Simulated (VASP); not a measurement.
## ZnSe: elastic constants with PBEsol

Crystal: ZnSe.

```xyz
2
Lattice="0.0000 2.6704 2.6704 2.6704 0.0000 2.6704 2.6704 2.6704 0.0000" Properties=species:S:1:pos:R:3 pbc="T T T"
Zn    0.0000    0.0000    0.0000
Se    4.0057    4.0057    4.0057
```

```json
{
 "Program": "VASP 6.6.1",
 "Task": "elastic constants",
 "Functional": "PBEsol",
 "Potentials or basis": "VASP PAW PBE potentials, release 64 (Zn, Se)",
 "Cutoff": "600 eV",
 "k mesh": "10 × 10 × 10",
 "Occupations": "gaussian, width 0.01 eV",
 "Spin": "no spin polarisation",
 "Dipole correction": "no",
 "Ions in elastic constants": "relaxed",
 "Further INCAR settings": "ALGO = Normal; EDIFF = 1e-08; IBRION = 6; POTIM = 0.015; NSW = 1; ISIF = 3"
}
```

| Quantity | Value |
| --- | --- |
| Elastic constants C11, C12, C44 | 147, 121, 36 GPa |
| Voigt bulk modulus | 129 GPa |
| Highest phonon frequency at Γ, LO-TO splitting left out | 273 cm⁻¹ |

Phonon frequencies in cm⁻¹ (negative: imaginary):
```csv
q point,frequencies
"(0.000, 0.000, 0.000)",0 0 0 273 273 273
```

Elastic tensor in Voigt notation (GPa, in the Cartesian axes of the cell as first typed):
```
147 121 121   0   0   0
121 147 121   0   0   0
121 121 147   0   0   0
  0   0   0  36   0   0
  0   0   0   0  36   0
  0   0   0   0   0  36
```

Clamped-ion elastic tensor (GPa):
```
147 121 121   0   0   0
121 147 121   0   0   0
121 121 147   0   0   0
  0   0   0 108   0   0
  0   0   0   0 108   0
  0   0   0   0   0 108
```

Run time: 22 min on 1 thread of Intel(R) Xeon(R) Platinum 8488C (Sapphire Rapids), on a shared host, peak memory 0.43 GiB.

Pressure term: the cell is under a pressure of 15.5 GPa, the mean of the first three numbers on OUTCAR's first "in kB" line. By convention, VASP's IBRION = 6 tables give the curvature of the energy in logarithmic strain, while the moduli and stability follow from the slopes of stress against strain. In a stressed cell the two differ by the pressure in the nine constants of the upper-left block (C11, C12, …, C33). So 15.5 GPa was added to those nine, and the others, such as C44, are unchanged. That makes C11 147 GPa in place of 131, and the Voigt bulk modulus 129 GPa in place of 114.

Caveat: the cell is under stress, which shifts elastic constants; the PAW data sets were made with another functional, which shifts forces and pressure a little.
